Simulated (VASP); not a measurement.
A run of VASP 6.6.1 is set up as follows.

Contents of INCAR:

```
PREC = Accurate
ENCUT = 520
EDIFF = 1E-6
ISMEAR = 0
SIGMA = 0.05
LREAL = Auto
LASPH = True
NELM = 80
ALGO = Normal
ISIF = 2
LWAVE = False
LCHARG = True
LDIPOL = True
IDIPOL = 3
DIPOL = 0.5 0.5 0.290
LELF = True
LVHAR = True
LVACPOTAV = True
NBANDS = 108
LUSENCCL = False
```

The input KPOINTS:

```
regular mesh
0
Gamma
  4 4 1
```

The input POSCAR:

```
HC20
1.0
    7.2015518731      0.0000000000      0.0000000000
   -3.3194130427      7.7907812636      0.0000000000
    0.0000000000      0.0000000000     22.7916832250
C H
40 2
Direct
    0.2501129010      0.1667043003      0.1755026147
    0.2501129010      0.6667043003      0.1755026147
    0.7501129009      0.1667043003      0.1755026147
    0.7501129009      0.6667043003      0.1755026147
    0.2498870990      0.3332956997      0.1755026147
    0.2498870990      0.8332956997      0.1755026147
    0.7498870990      0.3332956997      0.1755026147
    0.7498870990      0.8332956997      0.1755026147
    0.2501129010      0.4167043003      0.2291325538
    0.2501129010      0.9167043003      0.2291325538
    0.7501129009      0.4167043003      0.2291325538
    0.7501129009      0.9167043003      0.2291325538
    0.2498870990      0.0832956997      0.2291325538
    0.2498870991      0.5832956997      0.2291325538
    0.7498870990      0.0832956997      0.2291325538
    0.7498870990      0.5832956997      0.2291325538
    0.2500458055      0.1676520614      0.2827258575
    0.2500458055      0.6676520614      0.2827258575
    0.7500458055      0.1676520614      0.2827258575
    0.7500458055      0.6676520614      0.2827258575
    0.2499541945      0.3323479386      0.2827258575
    0.2499541945      0.8323479386      0.2827258575
    0.7499541945      0.3323479386      0.2827258575
    0.7499541945      0.8323479386      0.2827258575
    0.2500622594      0.4183368654      0.3365410697
    0.2500622594      0.9183368654      0.3365410697
    0.7500622594      0.4183368654      0.3365410697
    0.7500622594      0.9183368654      0.3365410697
    0.2499377406      0.0816631346      0.3365410697
    0.2499377406      0.5816631346      0.3365410697
    0.7499377406      0.0816631346      0.3365410697
    0.7499377406      0.5816631346      0.3365410697
    0.2501903787      0.1771682769      0.3857408485
    0.2501903787      0.6771682769      0.3857408485
    0.7501903787      0.1771682769      0.3857408485
    0.7501903787      0.6771682769      0.3857408485
    0.2498096213      0.3228317231      0.3857408485
    0.2498096213      0.8228317231      0.3857408485
    0.7498096213      0.3228317231      0.3857408485
    0.7498096213      0.8228317231      0.3857408485
    0.9998096213      0.2531023790      0.4616457293
    0.9998096213      0.3925610672      0.4616457293
```

Potentials or basis: VASP PAW LDA potentials, release 64 (C, H).

Command:

```sh
$ cat potpaw_LDA.64/C/POTCAR potpaw_LDA.64/H/POTCAR > POTCAR
$ mpirun -np 1 vasp_std > vasp.out
```

(1) Estimate the largest force.

(2) Estimate the band gap on the k mesh.

Answers

(1) 6.922 eV/Å.

(2) 0.01 eV (least direct gap 0.02 eV).

Time and hardware: the LDA single point behind this (42 atoms in its input) needed 5.2 min of wall time on one NVIDIA H100 GPU, with one MPI rank of AMD EPYC 7R13 (Zen 3). The host and GPU were shared with other jobs.
